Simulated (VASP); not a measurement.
# CdS (P6_3mc) in VASP: further runs

The runs below take CdS through single point, with PBE, r2SCAN.

Program: VASP 6.6.1. These are calculated values, not measurements. Logs are shortened: lines on timing, memory, paths and dates and some standing lists are left out, and cuts for length are marked.

## (1) The cell of the first run

It takes space group P6_3mc (No. 186, hexagonal). Conventional cell: a = 4.164 Å, b = 4.164 Å, c = 6.768 Å, α = 90.00°, β = 90.00°, γ = 120.00°. Within 3.4 Å of Cd (site symmetry 3m) lie 4 S at 2.54 to 2.55 Å. S (site symmetry 3m) has 4 Cd at 2.54 to 2.55 Å within 3.4 Å.

## (2) Single point, PBE

INCAR

```
SYSTEM = CdS
PREC     = Accurate       ! precision mode
ENCUT    = 500            ! plane-wave cutoff, eV
EDIFF    = 1E-6           ! SCF threshold, eV
ISMEAR   = 0              ! smearing method
SIGMA    = 0.01           ! smearing width, eV
LREAL    = Auto         
LASPH    = .True.         ! aspherical terms in the spheres
NELM     = 120            ! most SCF steps
ALGO     = Normal         ! electronic algorithm
ISIF     = 2              ! what is computed and relaxed
LWAVE    = .False.        ! write WAVECAR
LCHARG   = .False.        ! write CHGCAR
GGA      = PE             ! functional
NBANDS   = 166            ! bands
GGA_COMPAT= .False.
```

KPOINTS

```
regular mesh
0
Gamma
  1 1 1
  0 0 0
```

POSCAR

```
CdS
1.0
    8.3277842797     -0.0000000577      0.0000000000
   -4.1638920899      7.2120727723      0.0000000000
    0.0000000000      0.0000000000     13.5350132400
Cd S
16 16
Direct
    0.3333333334      0.1666666666      0.2500526146
    0.1666666666      0.3333333334      0.0000526146
    0.3333333334      0.1666666666      0.7500526146
    0.1666666666      0.3333333334      0.5000526146
    0.3333333334      0.6666666666      0.2500526146
    0.1666666666      0.8333333333      0.0000526146
    0.3333333334      0.6666666666      0.7500526146
    0.1666666666      0.8333333333      0.5000526146
    0.8333333333      0.1666666666      0.2500526146
    0.6666666666      0.3333333334      0.0000526146
    0.8333333333      0.1666666666      0.7500526146
    0.6666666666      0.3333333334      0.5000526146
    0.8333333333      0.6666666666      0.2500526146
    0.6666666666      0.8333333333      0.0000526146
    0.8333333333      0.6666666666      0.7500526146
    0.6666666666      0.8333333333      0.5000526146
    0.3333333334      0.1666666666      0.4384473854
    0.1666666666      0.3333333334      0.1884473854
    0.3333333334      0.1666666666      0.9384473854
    0.1666666666      0.3333333334      0.6884473853
    0.3333333334      0.6666666666      0.4384473854
    0.1666666666      0.8333333333      0.1884473854
    0.3333333334      0.6666666666      0.9384473854
    0.1666666666      0.8333333333      0.6884473853
    0.8333333333      0.1666666666      0.4384473854
    0.6666666666      0.3333333334      0.1884473854
    0.8333333333      0.1666666666      0.9384473854
    0.6666666666      0.3333333334      0.6884473853
    0.8333333333      0.6666666666      0.4384473854
    0.6666666666      0.8333333333      0.1884473854
    0.8333333333      0.6666666666      0.9384473854
    0.6666666666      0.8333333333      0.6884473853
```

Potentials or basis: VASP PAW PBE potentials, release 64 (Cd, S).

The run is started by

```console
$ cat potpaw_PBE.64/Cd/POTCAR potpaw_PBE.64/S/POTCAR > POTCAR
$ mpirun -np 1 vasp_gam > vasp.out
```

OUTCAR:

```text
SYSTEM = CdS
   PREC = Accurate
   ENCUT = 500
   EDIFF = 1E-6
   ISMEAR = 0
   LREAL = Auto
   LASPH = .True.
   NELM = 120
   ISIF = 2
   GGA = PE

 ion  position               nearest neighbor table
   1  0.333  0.167  0.250-  26 2.54  22 2.54  18 2.54  17 2.55
   2  0.167  0.333  0.000-  23 2.54  27 2.54  19 2.54  18 2.55
   3  0.333  0.167  0.750-  28 2.54  24 2.54  20 2.54  19 2.55
   4  0.167  0.333  0.500-  21 2.54  25 2.54  17 2.54  20 2.55
   5  0.333  0.667  0.250-  30 2.54  18 2.54  22 2.54  21 2.55
   6  0.167  0.833  0.000-  31 2.54  19 2.54  23 2.54  22 2.55
[... 24 lines left out ...]
  31  0.833  0.667  0.938-  10 2.54   6 2.54  14 2.54  15 2.55
  32  0.667  0.833  0.688-   7 2.54  11 2.54  15 2.54  16 2.55

  LATTYP: Found a hexagonal cell.
 ALAT       =     8.3277842797
 C/A-ratio  =     1.6252838433

  Lattice vectors:

 A1 = (   8.3277842797,  -0.0000000577,   0.0000000000)
 A2 = (  -4.1638920899,   7.2120727723,   0.0000000000)
 A3 = (   0.0000000000,   0.0000000000,  13.5350132400)

Analysis of symmetry for initial positions (statically):
=====================================================================
 Subroutine PRICEL returns following result:

  LATTYP: Found a hexagonal cell.
 ALAT       =     4.1638921398
 C/A-ratio  =     1.6252838433

  Lattice vectors:

 A1 = (   4.1638921398,  -0.0000000289,   0.0000000000)
 A2 = (  -2.0819460454,   3.6060363869,   0.0000000000)
 A3 = (   0.0000000000,   0.0000000000,   6.7675066200)

   8 primitive cells build up your supercell.

 Routine SETGRP: Setting up the symmetry group for a
 hexagonal supercell.

 Subroutine GETGRP returns: Found 12 space group operations
 (whereof  6 operations were pure point group operations)
 out of a pool of 24 trial point group operations.

The static configuration has the point symmetry C_3v.
 The point group associated with its full space group is C_6v.

Analysis of symmetry for dynamics (positions and initial velocities):
=====================================================================
 Subroutine PRICEL returns following result:

  LATTYP: Found a hexagonal cell.
 ALAT       =     4.1638921398
 C/A-ratio  =     1.6252838433

  Lattice vectors:

 A1 = (   4.1638921398,  -0.0000000289,   0.0000000000)
 A2 = (  -2.0819460454,   3.6060363869,   0.0000000000)
 A3 = (   0.0000000000,   0.0000000000,   6.7675066200)

   8 primitive cells build up your supercell.

 Routine SETGRP: Setting up the symmetry group for a
 hexagonal supercell.

 Subroutine GETGRP returns: Found 12 space group operations
 (whereof  6 operations were pure point group operations)
 out of a pool of 24 trial point group operations.

The dynamic configuration has the point symmetry C_3v.
 The point group associated with its full space group is C_6v.

 Subroutine INISYM returns: Found 12 space group operations
 (whereof  6 operations are pure point group operations),
 and found     8 'primitive' translations

----------------------------------------------------------------------------------------

                                     Primitive cell

  volume of cell :     101.6151

  direct lattice vectors                    reciprocal lattice vectors
     4.163892140 -0.000000029  0.000000000     0.240159920  0.138656392  0.000000000
    -2.081946045  3.606036387  0.000000000     0.000000002  0.277312788  0.000000000
     0.000000000  0.000000000  6.767506620     0.000000000  0.000000000  0.147764909

  length of vectors
     4.163892140  4.163892141  6.767506620     0.277312788  0.277312788  0.147764909

  position of ions in fractional coordinates (direct lattice)
     0.666666667  0.333333333  0.500105229
     0.333333333  0.666666667  0.000105229
     0.666666667  0.333333333  0.876894771
     0.333333333  0.666666667  0.376894771

  ion indices of the primitive-cell ions
   primitive index   ion index
                 1           1
                 2           2
                 3          17
                 4          18

----------------------------------------------------------------------------------------

 KPOINTS: regular mesh

Automatic generation of k-mesh.
 Grid dimensions read from file:
 generate k-points for:    1    1    1

 Generating k-lattice:

  Cartesian coordinates                     Fractional coordinates (reciprocal lattice)
     0.120079960  0.069328196  0.000000000     1.000000000  0.000000000  0.000000000
     0.000000001  0.138656394  0.000000000     0.000000000  1.000000000  0.000000000
     0.000000000  0.000000000  0.073882455     0.000000000  0.000000000  1.000000000

  Length of vectors
     0.138656394  0.138656394  0.073882455

  Shift w.r.t. Gamma in fractional coordinates (k-lattice)
     0.000000000  0.000000000  0.000000000

 Subroutine IBZKPT returns following result:
 ===========================================

 Found      1 irreducible k-points:

 Following reciprocal coordinates:
            Coordinates               Weight
  0.000000  0.000000  0.000000      1.000000
   k-points           NKPTS =      1   k-points in BZ     NKDIM =      1   number of bands    NBANDS=    166
   number of dos      NEDOS =    301   number of ions     NIONS =     32
   total plane-waves  NPLWV = 409600
   dimension x,y,z NGX =    64 NGY =   64 NGZ =  100
   dimension x,y,z NGXF=   128 NGYF=  128 NGZF=  200
   ions per type =              16  16
   NGX,Y,Z   is equivalent  to a cutoff of  12.78, 12.78, 12.28 a.u.
   NGXF,Y,Z  is equivalent  to a cutoff of  25.55, 25.55, 24.57 a.u.
 SYSTEM =  CdS
   PREC   = accura    normal or accurate (medium, high low for compatibility)
   ISTART =      0    job   : 0-new  1-cont  2-samecut
   ICHARG =      2    charge: 1-file 2-atom 10-const
   ISPIN  =      1    spin polarized calculation?
   LNONCOLLINEAR =      F non collinear calculations
   LSORBIT =      F    spin-orbit coupling
   LASPH  =      T    aspherical Exc in radial PAW
   ENCUT  =  500.0 eV  36.75 Ry    6.06 a.u.  15.18 15.18 24.68*2*pi/ulx,y,z
   NELM   =    120;   NELMIN=  2; NELMDL= -5     # of ELM steps
   EDIFF  = 0.1E-05   stopping-criterion for ELM
   LREAL  =      T    real-space projection
   EDIFFG = 0.1E-04   stopping-criterion for IOM
   NSW    =      0    number of steps for IOM
[... 5 lines left out ...]
   TEBEG  =    0.0;   TEEND  =   0.0 temperature during run
   PSTRESS=    0.0 pullay stress
   NELECT =     288.0000    total number of electrons
   NUPDOWN=      -1.0000    fix difference up-down
   EMIN   =  10.00;   EMAX   =-10.00  energy-range for DOS
   EFERMI =   0.00;   METHOD = LEGACY
   ISMEAR =     0;   SIGMA  =   0.01  broadening in eV -4-tet -1-fermi 0-gaus
   EFERMI_NEDOS =   21; number of points for ismear=-14 and -15
   IALGO  =     38    algorithm
   IMIX   =      4    mixing-type and parameters
     AMIX     =   0.40;   BMIX     =  1.00
     AMIX_MAG =   1.60;   BMIX_MAG =  1.00
  volume/ion in A,a.u.               =      25.40       171.43
  Fermi-wavevector in a.u.,A,eV,Ry     =   1.158394  2.189047 18.257336  1.341876
  Thomas-Fermi vector in A             =   2.294996
   LORBIT       =      0    0 simple, 1 ext, 2 COOP (PROOUT), +10 PAW based schemes
   GGA     = PE    functional components
   LHFCALC =     F    Hartree Fock is set to
   AEXX    =    0.0000 exact exchange contribution
   IVDW    =     0    specifies the selected vdW correction
   LEPSILON=     F    determine dielectric tensor
   LRPA    =     F    only Hartree local field effects (RPA)
 non-spin polarized calculation
 Gauss-broadening in eV      SIGMA  =   0.01
  energy-cutoff  :      500.00
  volume of cell :      812.92
 maximum number of plane-waves:     10273
 NGX is ok and might be reduce to    64

 number of electron     287.9999969 magnetization

 Free energy of the ion-electron system (eV)
  ---------------------------------------------------
  ext. energy  EPLUGINS =         0.00000000
  ---------------------------------------------------
  free energy    TOTEN  =       -91.02295534 eV

  energy without entropy =      -91.02295534  energy(sigma->0) =      -91.02295534

 E-fermi :   1.3399     XC(G=0):  -8.9712

 val. band max:        1.2769595862   @ k =   0.0000   0.0000   0.0000
 cond. band min:       2.3635259559   @ k =   0.0000   0.0000   0.0000
 fundamental gap:      1.0865663697
 Fermi energy:         1.3398805344

 k-point     1 :       0.0000    0.0000    0.0000
  band No.  band energies     occupation
      1     -10.9423      2.00000
      2     -10.7298      2.00000
      3     -10.7298      2.00000
      4     -10.5373      2.00000
      5     -10.5373      2.00000
      6     -10.5373      2.00000
[... 148 lines left out ...]
    155       4.8844      0.00000
    156       4.8844      0.00000
 [bands above 156 left out]

------------------------ aborting loop because EDIFF is reached ----------------------------------------

  FORCE on cell =-STRESS in cart. coord.  units (eV):
  Direction    XX          YY          ZZ          XY          YZ          ZX
  --------------------------------------------------------------------------------------
  -------------------------------------------------------------------------------------
  Total       22.8038603     22.8038603      4.0676942     -0.0000000     -0.0000000     -0.0000000
  in kB       44.9438946     44.9438946      8.0169768     -0.0000000     -0.0000000     -0.0000000
  external PRESSURE =      32.6349220 kB  Pullay stress =       0.0000000 kB

 VOLUME and BASIS-vectors are now :
 -----------------------------------------------------------------------------
  energy-cutoff  :      500.00
  volume of cell :      812.92
      direct lattice vectors                 reciprocal lattice vectors
     8.327784280 -0.000000058  0.000000000     0.120079960  0.069328196  0.000000000
    -4.163892090  7.212072772  0.000000000     0.000000001  0.138656394  0.000000000
     0.000000000  0.000000000 13.535013240     0.000000000  0.000000000  0.073882455

 POSITION                                       TOTAL-FORCE (eV/Angst)
 -----------------------------------------------------------------------------------
      2.08195      1.20201      3.38447        -0.000000     -0.000000      0.252492
      0.00000      2.40402      0.00071        -0.000000     -0.000000      0.252492
      2.08195      1.20201     10.15197         0.000000     -0.000000      0.252492
      0.00000      2.40402      6.76822        -0.000000      0.000000      0.252492
      0.00000      4.80805      3.38447         0.000000     -0.000000      0.252492
     -2.08195      6.01006      0.00071        -0.000000     -0.000000      0.252492
[... 24 lines left out ...]
      4.16389      4.80805     12.70190         0.000000      0.000000     -0.252492
      2.08195      6.01006      9.31814         0.000000      0.000000     -0.252492
 -----------------------------------------------------------------------------------
    total drift:                               -0.000000      0.000002     -0.029511

  FREE ENERGIE OF THE ION-ELECTRON SYSTEM (eV)
  ---------------------------------------------------
  free  energy   TOTEN  =       -91.0229553396 eV

  energy  without entropy=      -91.0229553396  energy(sigma->0) =      -91.02295534
```

Run time: 1.9 min. Hardware: 1 thread of Intel Xeon (Emerald Rapids), shared host; peak memory 0.74 GiB.

What came out:

```yaml
Free_energy: -91.0230 eV
Pressure: 3.3 GPa
Largest_force: 0.252 eV/Å
Band_gap_on_the_k_mesh: 1.09 eV
```

Forces on the atoms (eV/Å):
```
Cd   0.000  0.000  0.252
Cd   0.000  0.000  0.252
Cd   0.000  0.000  0.252
Cd   0.000  0.000  0.252
Cd   0.000  0.000  0.252
Cd   0.000  0.000  0.252
Cd   0.000  0.000  0.252
Cd   0.000  0.000  0.252
Cd   0.000  0.000  0.252
Cd   0.000  0.000  0.252
Cd   0.000  0.000  0.252
Cd   0.000  0.000  0.252
Cd   0.000  0.000  0.252
Cd   0.000  0.000  0.252
Cd   0.000  0.000  0.252
Cd   0.000  0.000  0.252
S    0.000  0.000 -0.252
S    0.000  0.000 -0.252
S    0.000  0.000 -0.252
S    0.000  0.000 -0.252
S    0.000  0.000 -0.252
S    0.000  0.000 -0.252
S    0.000  0.000 -0.252
S    0.000  0.000 -0.252
S    0.000  0.000 -0.252
S    0.000  0.000 -0.252
S    0.000  0.000 -0.252
S    0.000  0.000 -0.252
S    0.000  0.000 -0.252
S    0.000  0.000 -0.252
S    0.000  0.000 -0.252
S    0.000  0.000 -0.252
```

Levels at points of the mesh, in eV from the valence-band top:
| k point | band 140 | band 141 | band 142 | band 143 | band 144 | band 145 | band 146 | band 147 | band 148 | band 149 |
| --- | --- | --- | --- | --- | --- | --- | --- | --- | --- | --- |
| (0.00, 0.00, 0.00) | -0.38 | -0.38 | -0.06 | 0.00 | 0.00 | 1.09 | 2.64 | 2.72 | 2.72 | 3.38 |

Caveat: the k points lie up to 0.87 Å⁻¹ apart, too coarse for converged energies, forces and pressures.

## (3) Single point, r2SCAN

POSCAR

```
CdS
1.0
    4.1638921399     -0.0000000288      0.0000000000
   -2.0819460450      3.6060363862      0.0000000000
    0.0000000000      0.0000000000      6.7675066200
Cd S
2 2
Direct
    0.6666666667      0.3333333333      0.5001052293
    0.3333333333      0.6666666667      0.0001052293
    0.6666666667      0.3333333333      0.8768947707
    0.3333333333      0.6666666667      0.3768947707
```

INCAR.step1

```
ALGO = Normal
EDIFF = 1E-5
ENCUT = 550
GGA = PE
GGA_COMPAT = F
ISMEAR = 0
LASPH = T
LCHARG = F
LREAL = F
LWAVE = T
NBANDS = 26
NELM = 120
PREC = Accurate
SIGMA = 0.01
```

INCAR.step2

```
ALGO = Normal
EDIFF = 1E-6
ENCUT = 550
GGA_COMPAT = F
ISIF = 2
ISMEAR = 0
ISTART = 1
LASPH = T
LCHARG = T
LELF = T
LMIXTAU = T
LREAL = F
LVHAR = T
LWAVE = F
METAGGA = R2SCAN
NBANDS = 26
NELM = 120
PREC = Accurate
SIGMA = 0.01
```

KPOINTS

```
k-points
0
Gamma
  8 8 4
```

Potentials or basis: VASP PAW PBE potentials, release 64 (Cd, S).

The run is started by

```console
$ cat potpaw_PBE.64/Cd/POTCAR potpaw_PBE.64/S/POTCAR > POTCAR
$ cp INCAR.step1 INCAR
$ mpirun -np 1 vasp_std > vasp.out
$ cp INCAR.step2 INCAR
$ mpirun -np 1 vasp_std > vasp.out
```

Run time: 1.8 min. Hardware: 1 thread of Intel Xeon (Emerald Rapids), shared host; peak memory 0.28 GiB.

The run converged. Its results:

```
Free energy            : -59.3824 eV
Pressure               : 0.3 GPa
Band gap on the k mesh : 1.63 eV
```

Forces in eV/Å, atoms in the order of the input:
```
Cd   0.000  0.000 -0.002
Cd   0.000  0.000 -0.002
S    0.000  0.000  0.002
S    0.000  0.000  0.002
```

Levels at points of the mesh, in eV from the valence-band top:
| k point | band 14 | band 15 | band 16 | band 17 | band 18 | band 19 | band 20 | band 21 | band 22 | band 23 |
| --- | --- | --- | --- | --- | --- | --- | --- | --- | --- | --- |
| (0.00, 0.00, 0.00) | -0.74 | -0.74 | -0.04 | 0.00 | 0.00 | 1.63 | 3.22 | 6.99 | 6.99 | 7.33 |
| (0.50, 0.00, 0.00) | -3.45 | -2.60 | -1.85 | -1.26 | -0.74 | 4.15 | 4.25 | 5.42 | 6.84 | 7.51 |
| (0.00, 0.00, 0.50) | -2.41 | -0.38 | -0.38 | -0.38 | -0.38 | 3.27 | 3.27 | 6.62 | 6.62 | 7.33 |
| (0.50, 0.00, 0.50) | -4.07 | -1.33 | -1.33 | -1.30 | -1.30 | 3.87 | 3.87 | 5.79 | 5.79 | 8.34 |

Caveat: the PAW data sets were made with another functional, which shifts forces and pressure a little.
